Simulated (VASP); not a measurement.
A run of VASP 6.6.1 is set up as follows.

The input POSCAR:

```
KF
1.0
    0.0000000000      2.6544134050      2.6544134050
    2.6544134050      0.0000000000      2.6544134050
    2.6544134050      2.6544134050      0.0000000000
K F
1 1
Direct
    0.0000000000      0.0000000000      0.0000000000
    0.5000000000      0.5000000000      0.5000000000
```

File INCAR.step1:

```
SYSTEM = KF
PREC = Accurate ; ENCUT = 520
ISMEAR = -1 ; SIGMA = 0.02
LREAL = .False. ; LASPH = .True.
NELM = 60 ; NBANDS = 15
GGA = PE ; ALGO = Normal
EDIFF = 1E-4 ; LWAVE = .True.
LCHARG = .False.
```

Contents of INCAR.step2:

```
SYSTEM = KF
PREC = Accurate ; ENCUT = 520
EDIFF = 1E-8 ; ISMEAR = -1
SIGMA = 0.02 ; LREAL = .False.
LASPH = .True. ; NELM = 60
ALGO = Normal ; ISIF = 2
LWAVE = .False. ; LCHARG = .False.
METAGGA = R2SCAN ; LMIXTAU = .True.
LEFG = .True. ; NBANDS = 15
ISTART = 1
```

File KPOINTS:

```
Automatic mesh
0
Gamma
  13 13 13
  0 0 0
```

Potentials or basis: VASP PAW PBE potentials, release 64 (K_sv, F).

Command:

```sh
$ cat potpaw_PBE.64/K_sv/POTCAR potpaw_PBE.64/F/POTCAR > POTCAR
$ cp INCAR.step1 INCAR
$ mpirun -np 1 vasp_std > vasp.out
$ cp INCAR.step2 INCAR
$ mpirun -np 1 vasp_std > vasp.out
```

**Question.** Predict the pressure.

**Answer.** 0.2 GPa.

**Question.** Predict the band gap on the k mesh.

**Answer.** 6.94 eV.

Caveat: the PAW data sets were made with another functional, which shifts forces and pressure a little; an odd mesh through Γ misses points on the zone boundary, where band edges can lie.

Time and hardware: the VASP run behind this (2 atoms in its input) took 2.7 min of wall time on one MPI rank of Intel Xeon Platinum 8488C (Sapphire Rapids). The host was shared with other jobs, which can slow a run.
